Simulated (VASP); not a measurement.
# Au (P6_3/mmc) in VASP: notebook, part 2 of 2

VASP 6.6.1.

### Step 3. Single point, PBEsol (strain +0.050 along x and y, +0.025 along z)

The input, INCAR:

```
ALGO = Fast
EDIFF = 1E-6
ENCUT = 520
GGA = PS
ISIF = 2
ISMEAR = 0
LASPH = True
LCHARG = False
LREAL = False
LWAVE = False
NBANDS = 18
NELM = 80
PREC = Accurate
SIGMA = 0.15
```

The input, KPOINTS:

```
k-points
0
Gamma
  18 18 10
```

The input, POSCAR:

```
Au
1.0
    3.0449983310      0.0000000000      0.0000000000
   -1.5224991655      2.6370459091      0.0000000000
    0.0000000000      0.0000000000      5.0020000000
Au
2
Direct
    0.3333333333      0.6666666667      0.7500000000
    0.6666666667      0.3333333333      0.2500000000
```

Potentials or basis: VASP PAW PBE potentials, release 64 (Au).

The run is started by

```console
> cat potpaw_PBE.64/Au/POTCAR > POTCAR
> mpirun -np 1 vasp_std > vasp.out
```

OUTCAR:

```text
EDIFF = 1E-6
   ENCUT = 520
   GGA = PS
   ISIF = 2
   ISMEAR = 0
   LASPH = True
   LREAL = False
   NELM = 80
   PREC = Accurate

 ion  position               nearest neighbor table
   1  0.333  0.667  0.750-   2 3.06   2 3.06   2 3.06   2 3.06   2 3.06   2 3.06
   2  0.667  0.333  0.250-   1 3.06   1 3.06   1 3.06   1 3.06   1 3.06   1 3.06

  LATTYP: Found a hexagonal cell.
 ALAT       =     3.0449983310
 C/A-ratio  =     1.6426938396

  Lattice vectors:

 A1 = (   3.0449983310,   0.0000000000,   0.0000000000)
[... 195 lines left out ...]
      6       3.2357      2.00000
[... 481 lines left out ...]
      5       3.1975      2.00000
      6       3.2819      2.00000
[... 10 lines left out ...]
     17      17.9377      0.00000
     18      20.8392      0.00000

 [... further k-points ...]
[... 5 lines left out ...]
  --------------------------------------------------------------------------------------
  -------------------------------------------------------------------------------------
  Total       -4.4979541     -4.4979541     -4.2466494      0.0000000     -0.0000000      0.0000000
  in kB     -179.4226092   -179.4226092   -169.3981074      0.0000000     -0.0000000      0.0000000
  external PRESSURE =    -176.0811086 kB  Pullay stress =       0.0000000 kB

 VOLUME and BASIS-vectors are now :
 -----------------------------------------------------------------------------
  energy-cutoff  :      520.00
  volume of cell :       40.17
      direct lattice vectors                 reciprocal lattice vectors
     3.044998331  0.000000000  0.000000000     0.328407405  0.189606104  0.000000000
    -1.522499165  2.637045909  0.000000000     0.000000000  0.379212207  0.000000000
     0.000000000  0.000000000  5.002000000     0.000000000  0.000000000  0.199920032

 POSITION                                       TOTAL-FORCE (eV/Angst)
 -----------------------------------------------------------------------------------
     -0.00000      1.75803      3.75150         0.000000     -0.000000      0.000000
      1.52250      0.87902      1.25050        -0.000000      0.000000      0.000000
 -----------------------------------------------------------------------------------
    total drift:                               -0.000000      0.000000     -0.000000

  FREE ENERGIE OF THE ION-ELECTRON SYSTEM (eV)
  ---------------------------------------------------
  free  energy   TOTEN  =        -7.4245030048 eV

  energy  without entropy=       -7.4161505514  energy(sigma->0) =       -7.42032678
```

OSZICAR:

```text
N       E                     dE             d eps       ncg     rms          rms(c)
DAV:   1     0.116679028037E+03    0.11668E+03   -0.11373E+04  7992   0.116E+03
DAV:   2    -0.598616273223E+01   -0.12267E+03   -0.11675E+03  8522   0.247E+02
DAV:   3    -0.804597602473E+01   -0.20598E+01   -0.20461E+01  9486   0.319E+01
DAV:   4    -0.805499145811E+01   -0.90154E-02   -0.90139E-02  8832   0.226E+00
DAV:   5    -0.805507969255E+01   -0.88234E-04   -0.88234E-04  8940   0.241E-01    0.828E+00
RMM:   6    -0.744830151154E+01    0.60678E+00   -0.12692E+00  7993   0.816E+00    0.560E+00
RMM:   7    -0.742825623953E+01    0.20045E-01   -0.75161E-02  8285   0.214E+00    0.328E+00
RMM:   8    -0.742473687089E+01    0.35194E-02   -0.66183E-03  8390   0.619E-01    0.542E-01
RMM:   9    -0.742449542251E+01    0.24145E-03   -0.12606E-03  8728   0.259E-01    0.105E-01
RMM:  10    -0.742450885111E+01   -0.13429E-04   -0.13571E-04  8838   0.751E-02    0.858E-02
RMM:  11    -0.742450278808E+01    0.60630E-05   -0.24801E-05  8764   0.385E-02    0.168E-02
RMM:  12    -0.742450300475E+01   -0.21667E-06   -0.31680E-06  6907   0.126E-02
   1 F= -.74245030E+01 E0= -.74203268E+01  d E =-.835245E-02
```

stdout:

```text
POSCAR found type information on POSCAR Au
 POSCAR found :  1 types and       2 ions
 scaLAPACK will be used
 -----------------------------------------------------------------------------
|                                                                             |
|                                                                             |
|     You enforced a specific xc type in the INCAR file but a different       |
|     I HOPE YOU KNOW WHAT YOU ARE DOING!                                     |
|                                                                             |
 -----------------------------------------------------------------------------

 LDA part: xc-table for (Slater+PW92), standard interpolation
 POSCAR, INCAR and KPOINTS ok, starting setup
 FFT: planning ... GRIDC
 FFT: planning ... GRID_SOFT
 FFT: planning ... GRID
 WAVECAR not read
 entering main loop
```

Run time: 2 min. Hardware: 1 thread of AMD EPYC 7R13 (Zen 3), shared host; peak memory 0.22 GiB.

What came out:

* Free energy: -7.4245 eV
* Pressure: -17.6 GPa
* Band gap on the k mesh: zero (bands 11 and 12 overlap by 5.76 eV)

Caveat: the cell differs from its parent crystal (strain +0.050 along x and y, +0.025 along z); the cell stands under tension; the PAW data sets were made with another functional, which shifts forces and pressure a little; spin-orbit coupling is left out, which moves the levels of the heavy elements.

### Step 4. Single point, PBEsol (strain +0.050 along x and y, +0.050 along z)

The input, INCAR:

```
SYSTEM = Au
PREC = Accurate ; ENCUT = 520
EDIFF = 1E-6 ; ISMEAR = 0
SIGMA = 0.15 ; LREAL = .False.
LASPH = .True. ; NELM = 100
ALGO = Fast ; ISIF = 2
LWAVE = .False. ; LCHARG = .False.
GGA = PS ; NBANDS = 18
```

The input, KPOINTS:

```
regular mesh
0
Gamma
  18 18 10
  0 0 0
```

Edit POSCAR of step 3 so:

```diff
@@ -4,3 +4,3 @@
    -1.5224991655      2.6370459091      0.0000000000
-    0.0000000000      0.0000000000      5.0020000000
+    0.0000000000      0.0000000000      5.1240000000
 Au
```

The run is started by

```console
> cat potpaw_PBE.64/Au/POTCAR > POTCAR
> mpirun -np 1 vasp_std > vasp.out
```

Wall time 1.9 min (1 thread of AMD EPYC 7R13 (Zen 3), shared host); peak memory 0.22 GiB.

Results (log left out):

```
Free energy            : -7.3178 eV
Pressure               : -18.8 GPa
Band gap on the k mesh : zero (bands 11 and 12 overlap by 5.66 eV)
```

Stress tensor (GPa, compression positive):
```
-19.09   0.00   0.00
  0.00 -19.09   0.00
  0.00   0.00 -18.08
```

Levels at points of the mesh, in eV from the Fermi level:
| k point | band 7 | band 8 | band 9 | band 10 | band 11 | band 12 | band 13 | band 14 | band 15 | band 16 |
| --- | --- | --- | --- | --- | --- | --- | --- | --- | --- | --- |
| (0.00, 0.00, 0.00) | -3.43 | -2.91 | -2.91 | -1.93 | -1.93 | -0.31 | 1.88 | 14.58 | 15.40 | 16.44 |
| (0.50, 0.00, 0.00) | -2.88 | -1.78 | -1.71 | -1.58 | 0.42 | 1.20 | 5.28 | 6.07 | 6.69 | 9.78 |
| (0.00, 0.00, 0.50) | -3.68 | -3.68 | -2.27 | -2.27 | -2.27 | -2.27 | 9.40 | 9.40 | 14.81 | 14.81 |
| (0.50, 0.00, 0.50) | -2.04 | -2.04 | -1.63 | -1.63 | 0.87 | 0.87 | 3.08 | 3.08 | 12.30 | 12.30 |

Caveat: the cell differs from its parent crystal (strain +0.050 along x and y, +0.050 along z); the cell stands under tension; the PAW data sets were made with another functional, which shifts forces and pressure a little; spin-orbit coupling is left out, which moves the levels of the heavy elements.

### Step 5. The runs side by side

| cell | further INCAR settings | gap on the mesh (eV) | pressure (GPa) |
| --- | --- | --- | --- |
| a = 2.972, b = 2.972, c = 5.124 Å, angles 90.0, 90.0, 120.0°, 2 atoms | ALGO = Fast; EDIFF = 1e-07; NBANDS = 18 | none | -16.0 |
| a = 3.045, b = 3.045, c = 5.002 Å, angles 90.0, 90.0, 120.0°, 2 atoms | ALGO = Fast; EDIFF = 1e-06; NBANDS = 18 | none | -17.6 |
| a = 3.045, b = 3.045, c = 5.124 Å, angles 90.0, 90.0, 120.0°, 2 atoms | ALGO = Fast; EDIFF = 1e-06; NBANDS = 18 | none | -18.8 |

Alike in all rows: task single point; level PBEsol; potentials or basis VASP PAW PBE potentials, release 64 (Au); no spin polarisation; k mesh 18 × 18 × 10; cutoff (eV) 520; smearing gaussian 0.15 eV.

Caveats: the cell stands under tension; the PAW data sets were made with another functional, which shifts forces and pressure a little; spin-orbit coupling is left out, which moves the levels of the heavy elements.

Total energies depend on the potentials used, so only differences within one code and one set of settings carry meaning.
